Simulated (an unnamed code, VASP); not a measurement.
## Two plane-wave programs on Al

```
CELL_PARAMETERS angstrom
0.00000 1.99956 1.99956
1.99956 0.00000 1.99956
1.99956 1.99956 0.00000
ATOMIC_POSITIONS crystal
Al 0.00000 0.00000 0.00000
```

Change from the starting cell: volume scaled by 0.97, to set the pressure.

Alike in both runs: task single point; functional PBE; k mesh 17 × 17 × 17; occupations fermi-dirac, width 0.05 eV; no spin polarisation.

|  | VASP | unnamed code |
| --- | --- | --- |
| version | VASP 6.6.1 | unnamed code |
| potentials or method | VASP PAW PBE potentials, release 64 (Al) | PAW with the unnamed code's default frozen-core files, scalar-relativistic |
| plane-wave cutoff (eV) | 500 | 420 |
| valence electrons in the cell | 3 | 3 |

|  | VASP | unnamed code | unnamed code less VASP |
| --- | --- | --- | --- |
| pressure (GPa) | 2.5 | 2.6 | +0.04 |

With one functional, cell and mesh, what is left measures potentials, basis and numerics.

Cost of the runs:

- unnamed code: 1.2 s of wall time on 1 thread of an Arm Neoverse V1, started by `dft run input.yaml --threads 1 --pin off --max-ram 3584MiB --backend cpu --events-out ev --progress --plain --runs-dir out`.

Each time is that of a single run on a host shared with other jobs, which can slow it. A run may also have computed things that aren't shown. The unnamed code was a development build.
